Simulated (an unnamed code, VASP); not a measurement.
Te2Mo: VASP beside the unnamed code

```
Te Mo
1.0
     7.04201    0.00000    0.00000
     0.00000    7.04201    0.00000
     0.00000    0.00000    4.81908
Te Mo
4 2
Direct
  0.29029 0.00000 0.00000
  0.70971 0.00000 0.00000
  0.00000 0.70971 0.00000
  0.00000 0.29029 0.00000
  0.50000 0.50000 0.30186
  0.50000 0.50000 0.69814
```

Alike in both runs: functional PBE; k mesh 6 × 6 × 8; occupations gaussian, width 0.1 eV; no spin polarisation.

The unnamed code relaxed the structure, and its values are those at the end. VASP's run is a single point on that final structure, the one shown.

|  | VASP | unnamed code |
| --- | --- | --- |
| version | VASP 6.6.1 | unnamed code |
| potentials or method | VASP PAW PBE potentials, release 64 (Te, Mo_sv) | scalar-relativistic, plane waves, PAW |
| plane-wave cutoff (eV) | 520 | 420 |
| valence electrons in the cell | 52 | 92 |

VASP gave:

| Quantity | Value |
| --- | --- |
| gap on the k mesh at the Fermi level (eV) | none |
| pressure (GPa) | 0.4 |
| rms of the force components (eV/Å) | 0.339 |

Question: Which values does the unnamed code return?

Answer: gap on the k mesh at the Fermi level (eV): none; pressure (GPa): 0.0; rms of the force components (eV/Å): 0.004.

A gap of «none» marks a metal or a gap that the smearing closes. One of these differences is far larger than is usual between the two programs; its cause wasn't traced. The functional is the same, so the differences come from potentials, cutoffs and numerics. VASP's potentials hold 52 valence electrons a cell and the unnamed code's 92, so a difference there can come from the potentials and not from the codes.

Spin-orbit coupling is off throughout.

Run times:

|  | VASP | unnamed code |
| --- | --- | --- |
| wall time | not given | 151 s |
| run on | 1 core | 1 thread |
| processor | Intel Xeon 6975P-C (Granite Rapids) | Arm Neoverse V1 |
| launch command | `mpirun -np 1 vasp_std > vasp.out` | `dft run input.yaml --threads 1 --pin off --max-ram 2560MiB --backend cpu --events-out ev --progress --plain --runs-dir out` |

Each run was timed once on a shared host, so it is rough. The unnamed code's time covers its whole relaxation, of 4 steps. The unnamed code was a development build.
